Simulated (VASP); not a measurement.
A run of VASP 6.6.1 is set up as follows.

Contents of INCAR:

```
PREC = Accurate
ENCUT = 520
EDIFF = 1E-6
ISMEAR = -1
SIGMA = 0.05
LREAL = Auto
LASPH = T
NELM = 100
ALGO = Normal
ISIF = 2
LWAVE = F
LCHARG = F
GGA = PS
NBANDS = 46
```

Contents of KPOINTS:

```
Automatic mesh
0
Gamma
  2 2 2
  0.5 0.5 0.5
```

POSCAR

```
HBr
1.0
   -5.5550000000      5.6400000000      0.0000000000
   -5.5550000000     -5.6400000000      0.0000000000
    5.5550000000      0.0000000000      6.0630000000
H Br
8 8
Direct
    0.6449178371      0.5207834399     -0.1046704602
    0.0192551537      0.2586790898     -0.0180506350
   -0.8422959557      0.4495749663     -0.0004801254
   -0.2297899529     -0.2941385345      0.6449384793
    0.8680029621      1.0997997706     -0.0136716147
    0.5501466438      0.0910152609      0.3293161801
    0.1352815543      0.7705987529      0.5957793172
    0.1108731782      0.3384724690      0.5867321458
    0.2602594346      0.2526996829      0.5069765793
    0.2638431118      0.7728370834      0.5056722745
    0.2310586232      0.2432366374     -0.0172444334
    0.2483501156      0.7549485199      0.0160592116
    0.7461824195      0.2288797600      0.4617610094
    0.7344399059      0.7474239485      0.4825596239
    0.7801315341      0.2480205412      0.0364138215
    0.7451155908      0.7363771156      0.0075512123
```

Potentials or basis: VASP PAW PBE potentials, release 64 (H, Br).

The run is started by

```sh
$ cat potpaw_PBE.64/H/POTCAR potpaw_PBE.64/Br/POTCAR > POTCAR
$ mpirun -np 1 vasp_std > vasp.out
```

Q: Estimate the band gap on the k mesh.

A: 2.30 eV, indirect (least direct gap 2.31 eV).

Q: Predict the largest force.

A: 2.853 eV/Å.

Q: Predict the pressure.

A: -1.6 GPa.

Forces on the atoms (eV/Å):
```
H   -0.541 -0.451  0.087
H   -0.409  1.087  0.153
H   -1.399  0.704  0.102
H    0.386  0.226  0.350
H    0.675  2.079 -0.514
H    0.977  0.005 -0.787
H   -1.016  0.694 -0.488
H   -1.396  2.039 -0.627
Br   1.232 -1.996  0.730
Br   1.133 -0.625  0.490
Br   0.843 -2.726  0.033
Br   0.847  0.351 -0.154
Br  -0.696 -0.035  0.737
Br  -0.320 -0.116 -0.246
Br  -0.796 -1.610  0.337
Br   0.479  0.372 -0.203
```

Caveat: the PAW data sets were made with another functional, which shifts forces and pressure a little. A k mesh can miss the band edges.

Timing: the PBEsol single point behind this (16 atoms in its input) needed 94 s of wall time on one MPI rank of Intel Xeon Platinum 8488C (Sapphire Rapids). The host was shared with other jobs.
